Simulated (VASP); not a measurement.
# HfSi2B4 in VASP: further runs

The runs below take HfSi2B4 through single point, with PBE.

Program: VASP 6.6.1. These are calculated values, not measurements. Logs are shortened: lines on timing, memory, paths and dates and some standing lists are left out, and cuts for length are marked.

### 1 The cell of the first run

The typed cell holds 7 atoms: a = 6.018 Å, b = 3.957 Å, c = 3.957 Å, α = 105.21°, β = 90.00°, γ = 90.00°.

The cell was generated, and may not be a known phase.

### 2 Single point, PBE

Input file INCAR:

```
PREC = Accurate
ENCUT = 500
EDIFF = 1E-6
ISMEAR = 0
SIGMA = 0.2
LREAL = False
LASPH = True
NELM = 120
ALGO = Normal
ISIF = 2
LWAVE = False
LCHARG = False
GGA = PE
NBANDS = 24
GGA_COMPAT = False
```

Input file KPOINTS:

```
Automatic mesh
0
Gamma
  2 4 4
```

Input file POSCAR:

```
HfSi2B4
1.0
    6.0178150233      0.0000000000      0.0000000000
    0.0000000000      3.1438583718      2.4033488876
    0.0000000000     -3.1438583718      2.4033488876
Hf Si B
1 2 4
Direct
    0.0000000000     -0.1011364534     -0.1011364534
    0.5000000000      1.1371536994      1.1371536994
    0.5000000000      0.6601701122      0.6601701122
    0.2370251285      0.3987076939      0.3987076939
    0.7629748715      0.3987076939      0.3987076939
    0.0000000000      0.2655730689      0.5320513751
    0.0000000000      0.5320513751      0.2655730689
```

Potentials or basis: VASP PAW PBE potentials, release 64 (Hf_pv, Si, B).

The run is started by

```console
cat potpaw_PBE.64/Hf_pv/POTCAR potpaw_PBE.64/Si/POTCAR potpaw_PBE.64/B/POTCAR > POTCAR
mpirun -np 1 vasp_std > vasp.out
```

OUTCAR:

```text
PREC = Accurate
   ENCUT = 500
   EDIFF = 1E-6
   ISMEAR = 0
   LREAL = False
   LASPH = True
   NELM = 120
   ISIF = 2
   GGA = PE

 ion  position               nearest neighbor table
   1  0.000  0.899  0.899-   6 2.31   7 2.31   7 2.54   6 2.54   7 2.55   6 2.55   4 2.79   5 2.79
                             4 2.80   5 2.80   2 3.22   2 3.22   3 3.22   3 3.22
   2  0.500  0.137  0.137-   4 2.02   5 2.02   3 2.29   3 2.51   3 3.15   3 3.15   1 3.22   1 3.22

   3  0.500  0.660  0.660-   4 2.02   5 2.02   2 2.29   2 2.51   2 3.15   2 3.15   1 3.22   1 3.22

   4  0.237  0.399  0.399-   6 1.65   7 1.65   3 2.02   2 2.02   1 2.79   1 2.80
   5  0.763  0.399  0.399-   6 1.65   7 1.65   3 2.02   2 2.02   1 2.79   1 2.80
   6  0.000  0.266  0.532-   4 1.65   5 1.65   7 1.68   1 2.31   1 2.54   1 2.55
   7  0.000  0.532  0.266-   4 1.65   5 1.65   6 1.68   1 2.31   1 2.54   1 2.55

  LATTYP: Found a base centered orthorhombic cell.
 ALAT       =     4.8066977752
 B/A-ratio  =     1.3081156831
 C/A-ratio  =     1.2519645097

  Lattice vectors:

 A1 = (   0.0000000000,   3.1438583718,   2.4033488876)
 A2 = (   0.0000000000,  -3.1438583718,   2.4033488876)
 A3 = (   6.0178150233,   0.0000000000,   0.0000000000)

Analysis of symmetry for initial positions (statically):
=====================================================================
 Subroutine PRICEL returns:
 Original cell was already a primitive cell.

 Routine SETGRP: Setting up the symmetry group for a
 base centered orthorhombic supercell.

 Subroutine GETGRP returns: Found  4 space group operations
 (whereof  4 operations were pure point group operations)
 out of a pool of  8 trial point group operations.

The static configuration has the point symmetry C_2v.

Analysis of symmetry for dynamics (positions and initial velocities):
=====================================================================
 Subroutine PRICEL returns:
 Original cell was already a primitive cell.

 Routine SETGRP: Setting up the symmetry group for a
 base centered orthorhombic supercell.

 Subroutine GETGRP returns: Found  4 space group operations
 (whereof  4 operations were pure point group operations)
 out of a pool of  8 trial point group operations.

The dynamic configuration has the point symmetry C_2v.

 Subroutine INISYM returns: Found  4 space group operations
 (whereof  4 operations are pure point group operations),
 and found     1 'primitive' translations

----------------------------------------------------------------------------------------

                                     Primitive cell

  volume of cell :      90.9387

  direct lattice vectors                    reciprocal lattice vectors
     6.017815023  0.000000000  0.000000000     0.166173270  0.000000000  0.000000000
     0.000000000  3.143858372  2.403348888     0.000000000  0.159040243  0.208043036
     0.000000000 -3.143858372  2.403348888     0.000000000 -0.159040243  0.208043036

  length of vectors
     6.017815023  3.957263112  3.957263112     0.166173270  0.261869632  0.261869632

  position of ions in fractional coordinates (direct lattice)
     0.000000000  0.898863547  0.898863547
     0.500000000  0.137153699  0.137153699
     0.500000000  0.660170112  0.660170112
     0.237025129  0.398707694  0.398707694
     0.762974871  0.398707694  0.398707694
     0.000000000  0.265573069  0.532051375
     0.000000000  0.532051375  0.265573069

  ion indices of the primitive-cell ions
   primitive index   ion index
                 1           1
                 2           2
                 3           3
                 4           4
                 5           5
                 6           6
                 7           7

----------------------------------------------------------------------------------------

 KPOINTS: Automatic mesh

Automatic generation of k-mesh.
 Grid dimensions read from file:
 generate k-points for:    2    4    4

 Generating k-lattice:

  Cartesian coordinates                     Fractional coordinates (reciprocal lattice)
     0.083086635  0.000000000  0.000000000     0.500000000  0.000000000  0.000000000
     0.000000000  0.039760061  0.052010759     0.000000000  0.250000000  0.000000000
     0.000000000 -0.039760061  0.052010759     0.000000000  0.000000000  0.250000000

  Length of vectors
     0.083086635  0.065467408  0.065467408

  Shift w.r.t. Gamma in fractional coordinates (k-lattice)
     0.000000000  0.000000000  0.000000000

 Subroutine IBZKPT returns following result:
 ===========================================

 Found     14 irreducible k-points:

 Following reciprocal coordinates:
            Coordinates               Weight
  0.000000  0.000000  0.000000      1.000000
  0.500000  0.000000  0.000000      1.000000
  0.000000  0.250000  0.000000      4.000000
  0.500000  0.250000  0.000000      4.000000
  0.000000  0.500000  0.000000      2.000000
  0.500000  0.500000  0.000000      2.000000
  0.000000  0.250000  0.250000      2.000000
  0.500000  0.250000  0.250000      2.000000
  0.000000  0.500000  0.250000      4.000000
  0.500000  0.500000  0.250000      4.000000
  0.000000 -0.250000  0.250000      2.000000
  0.500000 -0.250000  0.250000      2.000000
  0.000000  0.500000  0.500000      1.000000
  0.500000  0.500000  0.500000      1.000000
   k-points           NKPTS =     14   k-points in BZ     NKDIM =     14   number of bands    NBANDS=     24
   number of dos      NEDOS =    301   number of ions     NIONS =      7
   total plane-waves  NPLWV =  43200
   dimension x,y,z NGX =    48 NGY =   30 NGZ =   30
   dimension x,y,z NGXF=    96 NGYF=   60 NGZF=   60
   ions per type =               1   2   4
   NGX,Y,Z   is equivalent  to a cutoff of  13.26, 12.60, 12.60 a.u.
   NGXF,Y,Z  is equivalent  to a cutoff of  26.52, 25.21, 25.21 a.u.
 SYSTEM =  unknown system
   PREC   = accura    normal or accurate (medium, high low for compatibility)
   ISTART =      0    job   : 0-new  1-cont  2-samecut
   ICHARG =      2    charge: 1-file 2-atom 10-const
   ISPIN  =      1    spin polarized calculation?
   LNONCOLLINEAR =      F non collinear calculations
   LSORBIT =      F    spin-orbit coupling
   LASPH  =      T    aspherical Exc in radial PAW
   ENCUT  =  500.0 eV  36.75 Ry    6.06 a.u.  10.97  7.22  7.22*2*pi/ulx,y,z
   NELM   =    120;   NELMIN=  2; NELMDL= -5     # of ELM steps
   EDIFF  = 0.1E-05   stopping-criterion for ELM
   LREAL  =      F    real-space projection
[... 7 lines left out ...]
   TEBEG  =    0.0;   TEEND  =   0.0 temperature during run
   PSTRESS=    0.0 pullay stress
   NELECT =      30.0000    total number of electrons
   NUPDOWN=      -1.0000    fix difference up-down
   EMIN   =  10.00;   EMAX   =-10.00  energy-range for DOS
   EFERMI =   0.00;   METHOD = LEGACY
   ISMEAR =     0;   SIGMA  =   0.20  broadening in eV -4-tet -1-fermi 0-gaus
   EFERMI_NEDOS =   21; number of points for ismear=-14 and -15
   IALGO  =     38    algorithm
   IMIX   =      4    mixing-type and parameters
     AMIX     =   0.40;   BMIX     =  1.00
     AMIX_MAG =   1.60;   BMIX_MAG =  1.00
  volume/ion in A,a.u.               =      12.99        87.67
  Fermi-wavevector in a.u.,A,eV,Ry     =   1.131182  2.137623 17.409635  1.279572
  Thomas-Fermi vector in A             =   2.267880
   LORBIT       =      0    0 simple, 1 ext, 2 COOP (PROOUT), +10 PAW based schemes
   GGA     = PE    functional components
   LHFCALC =     F    Hartree Fock is set to
   AEXX    =    0.0000 exact exchange contribution
   IVDW    =     0    specifies the selected vdW correction
   LEPSILON=     F    determine dielectric tensor
   LRPA    =     F    only Hartree local field effects (RPA)
 non-spin polarized calculation
 Gauss-broadening in eV      SIGMA  =   0.20
  energy-cutoff  :      500.00
  volume of cell :       90.94
 maximum number of plane-waves:      2350
 NGX is ok and might be reduce to    48

 number of electron      30.0000002 magnetization

 Free energy of the ion-electron system (eV)
  ---------------------------------------------------
  ext. energy  EPLUGINS =         0.00000000
  ---------------------------------------------------
  free energy    TOTEN  =       -45.26786451 eV

  energy without entropy =      -45.22425213  energy(sigma->0) =      -45.24605832

 E-fermi :   5.9215     XC(G=0): -10.6899

 val. band max:        5.9103707266   @ k =   0.5000   0.0000   0.0000
 cond. band min:       5.9536306096   @ k =   0.5000   0.2500   0.0000
 fundamental gap:      0.0432598830
 Fermi energy:         5.9215014640

 k-point     1 :       0.0000    0.0000    0.0000
  band No.  band energies     occupation
      1     -25.9072      2.00000
      2     -25.6683      2.00000
      3     -25.4879      2.00000
      4      -7.6311      2.00000
      5      -5.3272      2.00000
      6      -2.9248      2.00000
[... 16 lines left out ...]
     23       9.8401      0.00000
     24      11.1002      0.00000

 k-point     2 :       0.5000    0.0000    0.0000
  band No.  band energies     occupation
      1     -25.9076      2.00000
      2     -25.6683      2.00000
      3     -25.4879      2.00000
      4      -7.2051      2.00000
      5      -6.3472      2.00000
      6      -0.6650      2.00000
[... 16 lines left out ...]
     23      10.4840      0.00000
     24      10.6387      0.00000

 k-point     3 :       0.0000    0.2500    0.0000
  band No.  band energies     occupation
      1     -25.9048      2.00000
      2     -25.6825      2.00000
      3     -25.5028      2.00000
      4      -7.1822      2.00000
      5      -4.8908      2.00000
      6      -2.7843      2.00000
[... 16 lines left out ...]
     23      11.5035      0.00000
     24      11.5394      0.00000
[... 244 lines left out ...]
 k-point    13 :       0.0000    0.5000    0.5000
  band No.  band energies     occupation
      1     -25.8990      2.00000
      2     -25.7015      2.00000
      3     -25.5516      2.00000
      4      -6.7694      2.00000
      5      -4.2337      2.00000
      6      -2.0157      2.00000
[... 16 lines left out ...]
     23      11.4734      0.00000
     24      11.6616      0.00000

 k-point    14 :       0.5000    0.5000    0.5000
  band No.  band energies     occupation
      1     -25.8993      2.00000
      2     -25.7015      2.00000
      3     -25.5516      2.00000
      4      -6.5572      2.00000
      5      -4.9659      2.00000
      6      -0.5882      2.00000
[... 16 lines left out ...]
     23      12.0301      0.00000
     24      12.7962      0.00000

------------------------ aborting loop because EDIFF is reached ----------------------------------------

  FORCE on cell =-STRESS in cart. coord.  units (eV):
  Direction    XX          YY          ZZ          XY          YZ          ZX
  --------------------------------------------------------------------------------------
  -------------------------------------------------------------------------------------
  Total       -0.1117386      0.0711271     -0.2421719      0.0000000      0.0000000      0.0000000
  in kB       -1.9686357      1.2531331     -4.2666378      0.0000000      0.0000000      0.0000000
  external PRESSURE =      -1.6607135 kB  Pullay stress =       0.0000000 kB

 VOLUME and BASIS-vectors are now :
 -----------------------------------------------------------------------------
  energy-cutoff  :      500.00
  volume of cell :       90.94
      direct lattice vectors                 reciprocal lattice vectors
     6.017815023  0.000000000  0.000000000     0.166173270  0.000000000  0.000000000
     0.000000000  3.143858372  2.403348888     0.000000000  0.159040243  0.208043036
     0.000000000 -3.143858372  2.403348888     0.000000000 -0.159040243  0.208043036

 POSITION                                       TOTAL-FORCE (eV/Angst)
 -----------------------------------------------------------------------------------
      0.00000      0.00000      4.32057         0.000000      0.000000     -0.001187
      3.00891      0.00000      0.65926         0.000000      0.000000     -0.001199
      3.00891      0.00000      3.17324         0.000000      0.000000      0.002148
      1.42637      0.00000      1.91647         0.016023      0.000000     -0.000131
      4.59144      0.00000      1.91647        -0.016023      0.000000     -0.000131
      0.00000     -0.83777      1.91697         0.000000     -0.053842      0.000250
      0.00000      0.83777      1.91697         0.000000      0.053842      0.000250
 -----------------------------------------------------------------------------------
    total drift:                                0.000000      0.000000      0.000069

  FREE ENERGIE OF THE ION-ELECTRON SYSTEM (eV)
  ---------------------------------------------------
  free  energy   TOTEN  =       -45.2678645116 eV

  energy  without entropy=      -45.2242521266  energy(sigma->0) =      -45.24605832
```

Wall time 24 s (1 thread of Intel Xeon (Emerald Rapids), shared host); peak memory 0.21 GiB.

What came out:

```
Free energy            : -45.2679 eV
Pressure               : -0.2 GPa
Largest force          : 0.054 eV/Å
Band gap on the k mesh : zero (bands 15 and 16 overlap by 0.82 eV)
```

Forces on the atoms (eV/Å):
```
Hf   0.000  0.000 -0.001
Si   0.000  0.000 -0.001
Si   0.000  0.000  0.002
B    0.016  0.000  0.000
B   -0.016  0.000  0.000
B    0.000 -0.054  0.000
B    0.000  0.054  0.000
```

Stress tensor (GPa, compression positive):
```
-0.20  0.00  0.00
 0.00  0.13  0.00
 0.00  0.00 -0.43
```

Levels at points of the mesh, in eV from the Fermi level:
```
           k point  band 12  band 13  band 14  band 15  band 16  band 17  band 18  band 19
(0.00, 0.00, 0.00)    -3.17    -2.94    -1.35    -0.45     0.58     0.73     1.83     1.90
(0.50, 0.00, 0.00)    -3.11    -3.10    -1.94    -0.01     0.37     1.04     1.57     2.15
(0.00, 0.50, 0.00)    -2.06    -1.66    -0.95    -0.44     0.75     0.86     1.54     2.01
(0.50, 0.50, 0.00)    -2.58    -1.63    -1.24    -0.86     1.25     1.28     1.35     2.30
(0.00, 0.50, 0.50)    -3.53    -2.95    -2.75    -1.97     1.21     1.32     1.86     3.21
(0.50, 0.50, 0.50)    -5.10    -2.34    -1.23    -0.42     0.22     0.53     1.88     2.28
```

Caveat: the k points lie up to 0.52 Å⁻¹ apart, too coarse for converged energies and pressures of a metal; spin-orbit coupling is left out, which moves the levels of the heavy elements.

### 3 Single point, PBE

This run uses another cell than the first one, of 21.06 Å³/atom.

Input file INCAR:

```
ALGO = Normal
EDIFF = 1E-6
ENCUT = 500
GGA = PE
GGA_COMPAT = False
ISIF = 2
ISMEAR = 0
LASPH = True
LCHARG = False
LREAL = False
LWAVE = False
NBANDS = 24
NELM = 120
PREC = Accurate
SIGMA = 0.2
```

Input file KPOINTS:

```
k-points
0
Gamma
  4 4 4
```

Input file POSCAR:

```
HfSi2B4
1.0
    3.1886870691     -3.8324831232      0.0000000000
    3.1886870691      3.8324831232      0.0000000000
    0.0000000000      0.0000000000      6.0330001306
Hf Si B
1 2 4
Direct
    0.0000000000      0.0000000000      0.5000000000
    0.7029082127      0.7029082127      0.0000000000
    0.2970917873      0.2970917873      0.0000000000
    0.0000000000      0.0000000000      0.8667386987
    0.0000000000      0.0000000000      0.1332613013
    0.0000000000      0.5000000000      0.0000000000
    0.5000000000      0.0000000000      0.0000000000
```

Potentials or basis: VASP PAW PBE potentials, release 64 (Hf_pv, Si, B).

The run is started by

```console
cat potpaw_PBE.64/Hf_pv/POTCAR potpaw_PBE.64/Si/POTCAR potpaw_PBE.64/B/POTCAR > POTCAR
mpirun -np 1 vasp_std > vasp.out
```

OUTCAR:

```text
EDIFF = 1E-6
   ENCUT = 500
   GGA = PE
   ISIF = 2
   ISMEAR = 0
   LASPH = True
   LREAL = False
   NELM = 120
   PREC = Accurate

 ion  position               nearest neighbor table
   1  0.000  0.000  0.500-   4 2.21   5 2.21
   2  0.703  0.703  0.000-   6 1.94   7 1.94   4 2.06   5 2.06   3 2.59
   3  0.297  0.297  0.000-   6 1.94   7 1.94   4 2.06   5 2.06   2 2.59
[... 775 lines left out ...]
  -------------------------------------------------------------------------------------
  Total       -0.0300904     -0.0886085     -0.0888090      0.0000000      0.0000000      0.0000000
  in kB       -0.3269514     -0.9627879     -0.9649667      0.0000000      0.0000000      0.0000000
  external PRESSURE =      -0.7515687 kB  Pullay stress =       0.0000000 kB

 VOLUME and BASIS-vectors are now :
 -----------------------------------------------------------------------------
  energy-cutoff  :      500.00
  volume of cell :      147.45
      direct lattice vectors                 reciprocal lattice vectors
     3.188687069 -3.832483123  0.000000000     0.156804349 -0.130463719  0.000000000
     3.188687069  3.832483123  0.000000000     0.156804349  0.130463719  0.000000000
     0.000000000  0.000000000  6.033000131     0.000000000  0.000000000  0.165755011

 POSITION                                       TOTAL-FORCE (eV/Angst)
 -----------------------------------------------------------------------------------
      0.00000      0.00000      3.01650         0.000000      0.000000      0.000000
      4.48271      0.00000      0.00000        -0.009945      0.000000      0.000000
      1.89467      0.00000      0.00000         0.009945      0.000000      0.000000
      0.00000      0.00000      5.22903        -0.000000      0.000000     -0.041186
      0.00000      0.00000      0.80397         0.000000      0.000000      0.041186
      1.59434      1.91624      0.00000         0.000000      0.000000      0.000000
      1.59434     -1.91624      0.00000         0.000000      0.000000      0.000000
 -----------------------------------------------------------------------------------
    total drift:                                0.000000      0.000000     -0.000000

  FREE ENERGIE OF THE ION-ELECTRON SYSTEM (eV)
  ---------------------------------------------------
  free  energy   TOTEN  =       -36.5520113546 eV

  energy  without entropy=      -36.4709105974  energy(sigma->0) =      -36.51146098
```

Run time: 52 s. Hardware: 1 thread of Intel Xeon 8481C, shared host; peak memory 0.27 GiB.

Results:

| Quantity | Value |
| --- | --- |
| Free energy | -36.5520 eV |
| Pressure | -0.1 GPa |
| Largest force | 0.041 eV/Å |
| Band gap on the k mesh | zero (bands 15 and 16 overlap by 1.04 eV) |

Forces on the atoms (eV/Å):
```
Hf   0.000  0.000  0.000
Si  -0.010  0.000  0.000
Si   0.010  0.000  0.000
B    0.000  0.000 -0.041
B    0.000  0.000  0.041
B    0.000  0.000  0.000
B    0.000  0.000  0.000
```

Levels at points of the mesh, in eV from the Fermi level:
| k point | band 13 | band 14 | band 15 | band 16 | band 17 | band 18 |
| --- | --- | --- | --- | --- | --- | --- |
| (0.00, 0.00, 0.00) | -1.76 | -0.99 | -0.91 | -0.02 | 0.54 | 0.55 |
| (0.50, 0.00, 0.00) | -0.58 | -0.28 | -0.24 | 0.69 | 0.92 | 0.99 |
| (0.50, 0.50, 0.00) | -1.53 | 0.33 | 0.65 | 0.66 | 0.81 | 1.16 |
| (0.00, 0.00, 0.50) | -1.36 | -1.16 | -0.45 | -0.39 | 0.35 | 1.14 |
| (0.50, 0.00, 0.50) | -0.78 | -0.43 | 0.58 | 0.66 | 0.66 | 1.12 |
| (0.50, 0.50, 0.50) | -0.78 | -0.58 | -0.31 | 0.95 | 1.20 | 1.40 |

Caveat: spin-orbit coupling is left out, which moves the levels of the heavy elements.

The gap in the log of VASP goes by the Fermi energy; the results here count the filled bands.